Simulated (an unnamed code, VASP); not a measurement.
## One calculation of InAs, two programs

Contents of INCAR:

```
SYSTEM = InAs
PREC     = Accurate       ! precision mode
ENCUT    = 400            ! plane-wave cutoff, eV
EDIFF    = 1E-6           ! SCF threshold, eV
ISMEAR   = 0              ! smearing method
SIGMA    = 0.01           ! smearing width, eV
LREAL    = .False.        ! projectors in reciprocal space
LASPH    = .True.         ! aspherical terms in the spheres
NELM     = 120            ! most SCF steps
ALGO     = Normal         ! electronic algorithm
ISIF     = 2              ! what is computed and relaxed
LWAVE    = .False.        ! write WAVECAR
LCHARG   = .False.        ! write CHGCAR
LDIPOL   = .True.       
IDIPOL   = 3            
DIPOL    = 0.5 0.5 0.500
GGA      = PE             ! functional
IVDW     = 12             ! dispersion correction
NBANDS   = 16             ! bands
GGA_COMPAT= .False.      
NELMDL   = -8
```

The input KPOINTS:

```
Automatic mesh
0
Gamma
  9 9 1
  0 0 0
```

File POSCAR:

```
InAs
1.0
    4.2860000000      0.0000000000      0.0000000000
   -2.1430000000      3.7117848806      0.0000000000
    0.0000000000      0.0000000000     28.0000000000
In As
1 1
Direct
    0.3333333333      0.6666666667      0.5179285714
    0.6666666667      0.3333333333      0.4820714286
```

Input for the unnamed code:

```yaml
crystal:
  lattice:
    - [4.286, 0.0, 0.0]
    - [-2.143, 3.7117848806, 0.0]
    - [0.0, 0.0, 28.0]
  atoms:
    - { symbol: In, position: [0.3333333333, 0.6666666667, 0.5179285714] }
    - { symbol: As, position: [0.6666666667, 0.3333333333, 0.4820714286] }
  periodic: [true, true, false]
basis:
  ecutwfc: 420
kpoints:
  mp_grid: { grid: [9, 9, 1] }
hamiltonian:
  xc: pbe
  pseudopotentials: { kind: paw, paw: { folder: soft_1 } }
  dispersion: d3bj
scf:
  occupations: { method: gaussian, width: 0.01 }
output:
  forces: true
  stress: true
  eigenvalues: true
```

Alike in both runs: task single point; functional PBE; dispersion D3(BJ); k mesh 9 × 9 × 1; occupations gaussian, width 0.01 eV; no spin polarisation.

```csv
,VASP,unnamed code
version,VASP 6.6.1,unnamed code
potentials or method,"VASP PAW PBE potentials, release 64 (In_d, As), cutoff 400 eV","scalar-relativistic, plane waves, PAW"
valence electrons in the cell,18,28
```

The unnamed code gave:

| Item | Value |
| --- | --- |
| gap on the k mesh at the Fermi level (eV) | 0.79 |
| least direct gap on the mesh (eV) | 0.95 |
| rms of the force components (eV/Å) | 0.584 |

Problem. Estimate VASP's values.

Solution. gap on the k mesh at the Fermi level (eV): 0.78; least direct gap on the mesh (eV): 0.94; rms of the force components (eV/Å): 0.582.

Atom by atom the forces differ by 0.002 eV/Å (rms over components). VASP's potentials hold 18 valence electrons a cell and the unnamed code's 28, so a difference there can come from the potentials and not from the codes.

Time and hardware:

- unnamed code: 8.8 s of wall time on 1 thread of an Intel Xeon Platinum 8488C (Sapphire Rapids), started by `dft run input.yaml --threads 1 --pin off --max-ram 3072MiB --backend cpu --events-out ev --progress --plain --runs-dir out`.

Each time is that of a single run on a shared host, so it is rough. A time includes anything else that the run computed. The unnamed code was a development build. These times show the scale of the cost.
